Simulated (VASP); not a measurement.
**Si: single point with PBE**

The system is Si.

```xyz
2
Lattice="0.0000 2.7350 2.7350 2.7350 0.0000 2.7350 2.7350 2.7350 0.0000" Properties=species:S:1:pos:R:3 pbc="T T T"
Si    0.0000    0.0000    0.0000
Si    1.3675    1.3675    1.3675
```

```yaml
Program: VASP 6.6.1
Task: single point
Functional: PBE
Potentials_or_basis: VASP PAW PBE potentials, release 64 (Si)
Cutoff: 500 eV
k_mesh: 10 × 10 × 10
Occupations: gaussian, width 0.02 eV
Spin: no spin polarisation
```

* Pressure: -0.1 GPa
* Band gap on the k mesh: 0.62 eV (least direct gap 2.56 eV)

Levels at points of the mesh, in eV from the valence-band top:
```csv
k point,band 1,band 2,band 3,band 4,band 5,band 6,band 7,band 8,band 9
"(0.00, 0.00, 0.00)",-11.81,0.00,0.00,0.00,2.56,2.56,2.56,3.13,7.71
"(0.50, 0.00, 0.00)",-9.53,-6.87,-1.18,-1.18,1.46,3.35,3.35,7.70,10.49
"(0.50, 0.50, 0.00)",-7.74,-7.74,-2.79,-2.79,0.75,0.75,9.93,9.93,10.91
```

Wall time 14 s on 1 thread of Intel(R) Xeon(R) Platinum 8375C CPU @ 2.90GHz (Ice Lake) (shared host), peak memory 0.15 GiB.

A k mesh can miss the band edges.
